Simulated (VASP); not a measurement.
# Ti2SiC2O2 (an interface model) in VASP: single point with LDA

Aim: the single point of Ti2SiC2O2 (an interface model) with LDA.

All numbers are computed with VASP 6.6.1; they aren't measurements. Logs are shortened: lines on timing, memory, paths and dates and some standing lists are left out, and cuts for length are marked.

**1. The cell of the first run**

The cell holds layers of an interface, 7 atoms: a = 3.022 Å, b = 3.022 Å, c = 22.400 Å, α = 90.00°, β = 90.00°, γ = 120.00°.

**2. Single point, LDA**

File INCAR:

```
SYSTEM = Ti2SiC2O2
ALGO = Normal ; DIPOL = 0.5 0.5 0.501
EDIFF = 1E-6 ; ENCUT = 520
GGA = CA ; GGA_COMPAT = .FALSE.
IDIPOL = 3 ; ISIF = 2
ISMEAR = 0 ; LASPH = .TRUE.
LCHARG = .FALSE. ; LDIPOL = .TRUE.
LREAL = .FALSE. ; LWAVE = .FALSE.
NBANDS = 33 ; NELM = 120
NELMDL = -8 ; PREC = Accurate
SIGMA = 0.04
```

File KPOINTS:

```
k-points
0
G
  12 12 1
  0 0 0
```

File POSCAR:

```
Ti2SiC2O2
1.0
    3.0216693945      0.0000000000      0.0000000000
   -1.5108346972      2.6168424575      0.0000000000
    0.0000000000      0.0000000000     22.4000000000
Si C O Ti
1 2 2 2
Direct
    0.3333333333      0.6666666667      0.3348698040
    0.6666666667      0.3333333333      0.3342634357
    0.6666666667      0.3333333333      0.5670675405
    0.0000000000      0.0000000000      0.4707843500
    0.3333333333      0.6666666667      0.6631067861
    0.3333333333      0.6666666667      0.5100357229
    0.0000000000      0.0000000000      0.6243366466
```

Potentials or basis: VASP PAW LDA potentials, release 64 (Si, C, O, Ti_sv).

The run is started by

```sh
$ cat potpaw_LDA.64/Si/POTCAR potpaw_LDA.64/C/POTCAR potpaw_LDA.64/O/POTCAR potpaw_LDA.64/Ti_sv/POTCAR > POTCAR
$ mpirun -np 1 vasp_std > vasp.out
```

OUTCAR:

```text
SYSTEM = Ti2SiC2O2
   EDIFF = 1E-6
   ENCUT = 520
   GGA = CA
   ISIF = 2
   ISMEAR = 0
   LASPH = .TRUE.
   LREAL = .FALSE.
   NELM = 120
   NELMDL = -8
   PREC = Accurate

 ion  position               nearest neighbor table
   1  0.333  0.667  0.335-   2 1.74   2 1.74   2 1.74
   2  0.667  0.333  0.334-   1 1.74   1 1.74   1 1.74
   3  0.667  0.333  0.567-   6 2.16   6 2.16   6 2.16   7 2.17   7 2.17   7 2.17
   4  0.000  0.000  0.471-   6 1.95   6 1.95   6 1.95
   5  0.333  0.667  0.663-   7 1.95   7 1.95   7 1.95
   6  0.333  0.667  0.510-   4 1.95   4 1.95   4 1.95   3 2.16   3 2.16   3 2.16
   7  0.000  0.000  0.624-   5 1.95   5 1.95   5 1.95   3 2.17   3 2.17   3 2.17

  LATTYP: Found a hexagonal cell.
 ALAT       =     3.0216693945
 C/A-ratio  =     7.4131207209

  Lattice vectors:

 A1 = (   3.0216693945,   0.0000000000,   0.0000000000)
 A2 = (  -1.5108346972,   2.6168424575,   0.0000000000)
 A3 = (   0.0000000000,   0.0000000000,  22.4000000000)

Analysis of symmetry for initial positions (statically):
=====================================================================
 Subroutine PRICEL returns:
 Original cell was already a primitive cell.

 Routine SETGRP: Setting up the symmetry group for a
 hexagonal supercell.

 Subroutine GETGRP returns: Found  6 space group operations
 (whereof  6 operations were pure point group operations)
 out of a pool of 24 trial point group operations.

The static configuration has the point symmetry C_3v.

Analysis of symmetry for dynamics (positions and initial velocities):
=====================================================================
 Subroutine PRICEL returns:
 Original cell was already a primitive cell.

 Routine SETGRP: Setting up the symmetry group for a
 hexagonal supercell.

 Subroutine GETGRP returns: Found  6 space group operations
 (whereof  6 operations were pure point group operations)
 out of a pool of 24 trial point group operations.

The dynamic configuration has the point symmetry C_3v.

 Subroutine INISYM returns: Found  6 space group operations
 (whereof  6 operations are pure point group operations),
 and found     1 'primitive' translations

----------------------------------------------------------------------------------------

                                     Primitive cell

[... 103 lines left out ...]
   TEBEG  =    0.0;   TEEND  =   0.0 temperature during run
   PSTRESS=    0.0 pullay stress
   NELECT =      48.0000    total number of electrons
   NUPDOWN=      -1.0000    fix difference up-down
   EMIN   =  10.00;   EMAX   =-10.00  energy-range for DOS
   EFERMI =   0.00;   METHOD = LEGACY
   ISMEAR =     0;   SIGMA  =   0.04  broadening in eV -4-tet -1-fermi 0-gaus
   EFERMI_NEDOS =   21; number of points for ismear=-14 and -15
   IALGO  =     38    algorithm
   IMIX   =      4    mixing-type and parameters
     AMIX     =   0.40;   BMIX     =  1.00
     AMIX_MAG =   1.60;   BMIX_MAG =  1.00
  volume/ion in A,a.u.               =      25.30       170.75
  Fermi-wavevector in a.u.,A,eV,Ry     =   1.059411  2.001996 15.270516  1.122351
  Thomas-Fermi vector in A             =   2.194755
   LORBIT       =      0    0 simple, 1 ext, 2 COOP (PROOUT), +10 PAW based schemes
   GGA     = CA    functional components
   LHFCALC =     F    Hartree Fock is set to
   AEXX    =    0.0000 exact exchange contribution
   IVDW    =     0    specifies the selected vdW correction
   LEPSILON=     F    determine dielectric tensor
   LRPA    =     F    only Hartree local field effects (RPA)
 non-spin polarized calculation
 Gauss-broadening in eV      SIGMA  =   0.04
  energy-cutoff  :      520.00
  volume of cell :      177.12
 maximum number of plane-waves:      4811
 NGX is ok and might be reduce to    24
   NGX = 11   NGY = 11   NGZ = 83

 dipolmoment           0.000000      0.000000     -0.000916 electrons x Angstroem

 number of electron      48.0000010 magnetization

 dipolmoment           0.000000      0.000000      0.014977 electrons x Angstroem

 Free energy of the ion-electron system (eV)
  ---------------------------------------------------
  ext. energy  EPLUGINS =         0.00000000
  ---------------------------------------------------
  free energy    TOTEN  =       -64.54988307 eV

  energy without entropy =      -64.54921980  energy(sigma->0) =      -64.54955143

 E-fermi :  -0.0261     XC(G=0):  -5.6311

 val. band max:       -0.0430139981   @ k =   0.3333   0.3333   0.0000
 cond. band min:       0.0065695976   @ k =   0.5000   0.0000   0.0000
 fundamental gap:      0.0495835957
 Fermi energy:        -0.0261396422

 k-point     1 :       0.0000    0.0000    0.0000
  band No.  band energies     occupation
      1     -57.3207      2.00000
      2     -57.2855      2.00000
      3     -34.0870      2.00000
      4     -33.8603      2.00000
      5     -33.7566      2.00000
      6     -33.7566      2.00000
[... 673 lines left out ...]
     32       3.9041      0.00000
     33       3.9043      0.00000

------------------------ aborting loop because EDIFF is reached ----------------------------------------

 vacuum level on the upper side and lower side of the slab       (xc-potential included)         0.156        -0.178

  FORCE on cell =-STRESS in cart. coord.  units (eV):
  Direction    XX          YY          ZZ          XY          YZ          ZX
  --------------------------------------------------------------------------------------
  -------------------------------------------------------------------------------------
  Total       -0.3609273     -0.3609273      0.1670702     -0.0000000      0.0000000     -0.0000000
  in kB       -3.2648092     -3.2648092      1.5112529     -0.0000000      0.0000000     -0.0000000
  external PRESSURE =      -1.6727885 kB  Pullay stress =       0.0000000 kB

 VOLUME and BASIS-vectors are now :
 -----------------------------------------------------------------------------
  energy-cutoff  :      520.00
  volume of cell :      177.12
      direct lattice vectors                 reciprocal lattice vectors
     3.021669394  0.000000000  0.000000000     0.330942889  0.191069966  0.000000000
    -1.510834697  2.616842458  0.000000000     0.000000000  0.382139932  0.000000000
     0.000000000  0.000000000 22.400000000     0.000000000  0.000000000  0.044642857

 POSITION                                       TOTAL-FORCE (eV/Angst)
 -----------------------------------------------------------------------------------
     -0.00000      1.74456      7.50108         0.000000     -0.000000      0.002517
      1.51083      0.87228      7.48750        -0.000000      0.000000     -0.002614
      1.51083      0.87228     12.70231        -0.000000      0.000000     -0.000513
      0.00000      0.00000     10.54557         0.000000     -0.000000     -0.078246
     -0.00000      1.74456     14.85359        -0.000000     -0.000000      0.073474
     -0.00000      1.74456     11.42480         0.000000     -0.000000      0.040550
      0.00000      0.00000     13.98514        -0.000000     -0.000000     -0.035169
 -----------------------------------------------------------------------------------
    total drift:                                0.000001     -0.000000      0.000059

  FREE ENERGIE OF THE ION-ELECTRON SYSTEM (eV)
  ---------------------------------------------------
  free  energy   TOTEN  =       -64.5498830654 eV

  energy  without entropy=      -64.5492197969  energy(sigma->0) =      -64.54955143

 vacuum level on the upper side and lower side of the slab         5.608         5.266
```

Wall time 6.4 min (1 thread of Intel Xeon (Emerald Rapids), shared host); peak memory 0.31 GiB.

Results:

```
Free energy            : -64.5499 eV
Largest force          : 0.078 eV/Å
Band gap on the k mesh : 0.05 eV (least direct gap 0.58 eV)
```

Forces on the atoms (eV/Å):
```
Si   0.000  0.000  0.003
C    0.000  0.000 -0.003
C    0.000  0.000 -0.001
O    0.000  0.000 -0.078
O    0.000  0.000  0.073
Ti   0.000  0.000  0.041
Ti   0.000  0.000 -0.035
```
